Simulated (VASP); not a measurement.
# ErH2 (Fm-3m) in VASP: further runs, part 2 of 2

VASP 6.6.1. Earlier steps stand in the parts before.

**3. Single point, PBEsol, collinear spin, ferromagnetic start**

Contents of INCAR:

```
SYSTEM = ErH2
PREC = Accurate ; ENCUT = 600
EDIFF = 1E-6 ; ISMEAR = 1
SIGMA = 0.1 ; LREAL = .False.
LASPH = .True. ; NELM = 200
ALGO = Normal ; ISIF = 2
LWAVE = .False. ; LCHARG = .False.
ISPIN = 2 ; MAGMOM = 3 0 0
LORBIT = 11 ; LMAXMIX = 6
GGA = PS ; NBANDS = 23
GGA_COMPAT = .False.
```

Contents of KPOINTS:

```
regular mesh
0
Gamma
  5 5 5
  0 0 0
```

Contents of POSCAR:

```
ErH2
1.0
    0.0000000000      2.5615000000      2.5615000000
    2.5615000000      0.0000000000      2.5615000000
    2.5615000000      2.5615000000      0.0000000000
Er H
1 2
Direct
    0.0000000000      0.0000000000      0.0000000000
    0.2500000000      0.2500000000      0.2500000000
    0.7500000000      0.7500000000      0.7500000000
```

Potentials or basis: VASP PAW PBE potentials, release 64 (Er, H).

The run is started by

```bash
$ cat potpaw_PBE.64/Er/POTCAR potpaw_PBE.64/H/POTCAR > POTCAR
$ mpirun -np 1 vasp_std > vasp.out
```

OUTCAR:

```text
SYSTEM = ErH2
   PREC = Accurate
   ENCUT = 600
   EDIFF = 1E-6
   ISMEAR = 1
   LREAL = .False.
   LASPH = .True.
   NELM = 200
   ISIF = 2
   ISPIN = 2
   LORBIT = 11
   GGA = PS

 ion  position               nearest neighbor table
   1  0.000  0.000  0.000-   3 2.22   3 2.22   3 2.22   2 2.22   2 2.22   2 2.22   3 2.22   2 2.22

   2  0.250  0.250  0.250-   1 2.22   1 2.22   1 2.22   1 2.22
   3  0.750  0.750  0.750-   1 2.22   1 2.22   1 2.22   1 2.22
[... 730 lines left out ...]
  energy-cutoff  :      600.00
  volume of cell :       33.61
      direct lattice vectors                 reciprocal lattice vectors
     0.000000000  2.561500000  2.561500000    -0.195198126  0.195198126  0.195198126
     2.561500000  0.000000000  2.561500000     0.195198126 -0.195198126  0.195198126
     2.561500000  2.561500000  0.000000000     0.195198126  0.195198126 -0.195198126

 POSITION                                       TOTAL-FORCE (eV/Angst)
 -----------------------------------------------------------------------------------
      0.00000      0.00000      0.00000         0.000000      0.000000      0.000000
      1.28075      1.28075      1.28075        -0.000000     -0.000000     -0.000000
      3.84225      3.84225      3.84225         0.000000      0.000000      0.000000
 -----------------------------------------------------------------------------------
    total drift:                                0.000000     -0.000000     -0.000000

  FREE ENERGIE OF THE ION-ELECTRON SYSTEM (eV)
  ---------------------------------------------------
  free  energy   TOTEN  =       -13.9957221000 eV

  energy  without entropy=      -13.9758923015  energy(sigma->0) =      -13.98911217

 total charge

# of ion       s       p       d       f       tot
--------------------------------------------------
    1        2.073   5.808   0.446  11.288  19.615
    2        0.552   0.006   0.000   0.000   0.559
    3        0.552   0.006   0.000   0.000   0.559
--------------------------------------------------
tot          3.177   5.821   0.446  11.288  20.732

 magnetization (x)

# of ion       s       p       d       f       tot
--------------------------------------------------
    1       -0.000  -0.020   0.015   2.524   2.519
    2       -0.000  -0.000   0.000   0.000  -0.000
    3       -0.000  -0.000   0.000   0.000  -0.000
--------------------------------------------------
tot         -0.000  -0.020   0.015   2.524   2.519
```

OSZICAR:

```text
N       E                     dE             d eps       ncg     rms          rms(c)
DAV:   1     0.133106575396E+03    0.13311E+03   -0.87706E+03  1492   0.640E+03
DAV:   2     0.570698759783E+01   -0.12740E+03   -0.11802E+03  1272   0.587E+02
[... 29 lines left out ...]
DAV:  32    -0.139956984122E+02    0.14711E-04   -0.10385E-05  1420   0.483E-02    0.661E-01
DAV:  33    -0.139957190303E+02   -0.20618E-04   -0.48080E-04  1351   0.317E-01    0.144E-01
DAV:  34    -0.139957105518E+02    0.84784E-05   -0.22248E-05  1677   0.951E-02    0.907E-02
DAV:  35    -0.139957193388E+02   -0.87870E-05   -0.24025E-06  1374   0.770E-02    0.830E-02
DAV:  36    -0.139957224800E+02   -0.31412E-05   -0.31209E-05  1437   0.101E-01    0.558E-02
DAV:  37    -0.139957221000E+02    0.38006E-06   -0.13646E-06   778   0.318E-02
   1 F= -.13995722E+02 E0= -.13989112E+02  d E =-.198298E-01  mag=     2.4948
```

Run time: 96 s. Hardware: 1 thread of AMD EPYC (Zen 3), shared host; peak memory 0.18 GiB.

What came out:

```yaml
Free_energy: -13.9957 eV
Pressure: 1.2 GPa
Net_moment: 2.49 μB per cell
Site_moments: Er +2.52; H -0.00 μB
Valence_electrons_inside_the_program's_atomic_spheres: Er 19.61; H 0.56
```

Levels at points of the mesh, in eV from the Fermi level:
Spin up:
| k point | band 11 | band 12 | band 13 | band 14 | band 15 | band 16 |
| --- | --- | --- | --- | --- | --- | --- |
| (0.00, 0.00, 0.00) | -1.80 | -1.80 | 0.32 | 2.13 | 2.13 | 2.13 |
Spin down:
| k point | band 8 | band 9 | band 10 | band 11 | band 12 | band 13 |
| --- | --- | --- | --- | --- | --- | --- |
| (0.00, 0.00, 0.00) | -0.45 | -0.45 | -0.08 | -0.08 | -0.08 | 1.70 |

Caveat: the k points lie up to 0.42 Å⁻¹ apart; the magnetic or orbital state may not be the lowest; the PAW data sets were made with another functional, which shifts forces and pressure a little; spin-orbit coupling is left out, which moves the levels of the heavy elements; semilocal functionals describe open f shells poorly, which spoils levels, moments and volumes.

**4. Single point, PBEsol, collinear spin, ferromagnetic start**

Contents of INCAR:

```
SYSTEM = ErH2
ALGO = Normal
EDIFF = 1E-6
ENCUT = 600
GGA = PS
GGA_COMPAT = .FALSE.
ISIF = 2
ISMEAR = 1
ISPIN = 2
LASPH = .TRUE.
LCHARG = .TRUE.
LELF = .TRUE.
LMAXMIX = 6
LORBIT = 11
LREAL = .FALSE.
LVHAR = .TRUE.
LWAVE = .FALSE.
MAGMOM = 3 0 0
NBANDS = 23
NELM = 200
PREC = Accurate
SIGMA = 0.1
```

Contents of KPOINTS:

```
k-points
0
G
  7 7 7
  0 0 0
```

POSCAR is that of step 3.

The run is started by

```bash
$ cat potpaw_PBE.64/Er/POTCAR potpaw_PBE.64/H/POTCAR > POTCAR
$ mpirun -np 1 vasp_std > vasp.out
```

Run time: 7.8 min. Hardware: 1 thread of Intel Xeon 8481C, shared host; peak memory 0.22 GiB.

It converged, with:

```
Free energy                                           : -13.9932 eV
Pressure                                              : 0.9 GPa
Net moment                                            : 2.50 μB per cell
Site moments                                          : Er +2.52; H +0.00 μB
Valence electrons inside the program's atomic spheres : Er 19.61; H 0.56
```

Levels at points of the mesh, in eV from the Fermi level:
Spin up:
| k point | band 10 | band 11 | band 12 | band 13 | band 14 | band 15 | band 16 | band 17 |
| --- | --- | --- | --- | --- | --- | --- | --- | --- |
| (0.00, 0.00, 0.00) | -1.80 | -1.80 | -1.80 | 0.33 | 2.14 | 2.14 | 2.14 | 5.04 |
Spin down:
```
           k point  band 6  band 7  band 8  band 9  band 10  band 11  band 12  band 13  band 14  band 15
(0.00, 0.00, 0.00)   -1.61   -0.45   -0.45   -0.45    -0.08    -0.08    -0.08     1.71     2.31     2.31
```

Caveat: the magnetic or orbital state may not be the lowest; the PAW data sets were made with another functional, which shifts forces and pressure a little; spin-orbit coupling is left out, which moves the levels of the heavy elements; semilocal functionals describe open f shells poorly, which spoils levels, moments and volumes.

**5. Summary**

| k mesh | gap on the mesh (eV) | pressure (GPa) | moment (μB) |
| --- | --- | --- | --- |
| 4 × 4 × 4 | none | 1.4 | 2.25 |
| 5 × 5 × 5 | none | 1.2 | 2.49 |
| 7 × 7 × 7 | none | 0.9 | 2.50 |

Alike in all rows: task single point; level PBEsol; potentials or basis VASP PAW PBE potentials, release 64 (Er, H); spin collinear, ferromagnetic start; cell as given; cutoff (eV) 600; smearing methfessel-paxton 0.1 eV.

Caveats: some runs use coarse meshes; the magnetic or orbital state may not be the lowest; the PAW data sets were made with another functional, which shifts forces and pressure a little; spin-orbit coupling is left out, which moves the levels of the heavy elements; semilocal functionals describe open f shells poorly, which spoils levels, moments and volumes.

Total energies depend on the potentials used, so only differences within one code and one set of settings carry meaning.
